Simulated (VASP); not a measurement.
Input of a VASP 6.6.1 run:

Contents of INCAR:

```
SYSTEM = CmAs
PREC     = Accurate       ! precision mode
ENCUT    = 520            ! plane-wave cutoff, eV
EDIFF    = 1E-6           ! SCF threshold, eV
ISMEAR   = -1             ! smearing method
SIGMA    = 0.1            ! smearing width, eV
LREAL    = .FALSE.        ! projectors in reciprocal space
LASPH    = .TRUE.         ! aspherical terms in the spheres
NELM     = 150            ! most SCF steps
ALGO     = Normal         ! electronic algorithm
ISIF     = 2              ! what is computed and relaxed
LWAVE    = .FALSE.        ! write WAVECAR
LCHARG   = .FALSE.        ! write CHGCAR
LMAXMIX  = 6              ! l up to which the mixer works
LDAU     = .TRUE.         ! DFT+U
LDAUTYPE = 2            
LDAUL    = 3 -1           ! shell
LDAUU    = 5.51 0         ! U, eV
LDAUJ    = 0 0          
LDAUPRINT= 1            
GGA      = PE             ! functional
NBANDS   = 18             ! bands
```

Contents of KPOINTS:

```
Automatic mesh
0
Gamma
  5 5 5
  0 0.5 0.5
```

Contents of POSCAR:

```
CmAs
1.0
    0.0233750000      2.9948030000      3.0271050000
    2.9871390000      0.0665680000      2.9839110000
    2.9587300000      2.9232010000      0.0949770000
Cm As
1 1
Direct
    0.4499320000      0.4814940000      0.5232860000
    0.9657070000      0.9920620000      0.0707560000
```

Potentials or basis: VASP PAW PBE potentials, release 64 (Cm, As).

The run is started by

```console
$ cat potpaw_PBE.64/Cm/POTCAR potpaw_PBE.64/As/POTCAR > POTCAR
$ mpirun -np 1 vasp_std > vasp.out
```

(1) Predict the pressure.

(2) What does it give for the band gap on the k mesh?

(3) What does it give for the largest force?

Results:

(1) 3.8 GPa.

(2) zero (an odd number of electrons rules out a gap without spin polarisation).

(3) 1.344 eV/Å.

Caveat: the k points lie up to 0.38 Å⁻¹ apart, too coarse for converged energies and pressures of a metal; spin-orbit coupling is left out, which moves the levels of the heavy elements; an odd number of electrons without spin polarisation forces a metal; a magnetic or distorted state may lie lower; U without spin polarisation on a metal has little footing; the U is typed as a test and isn't derived for this compound.

The PBE+U single point behind this (2 atoms in its input) took 3.3 min on one MPI rank of Intel Xeon Platinum 8488C (Sapphire Rapids). The host was shared with other jobs, which can slow a run.
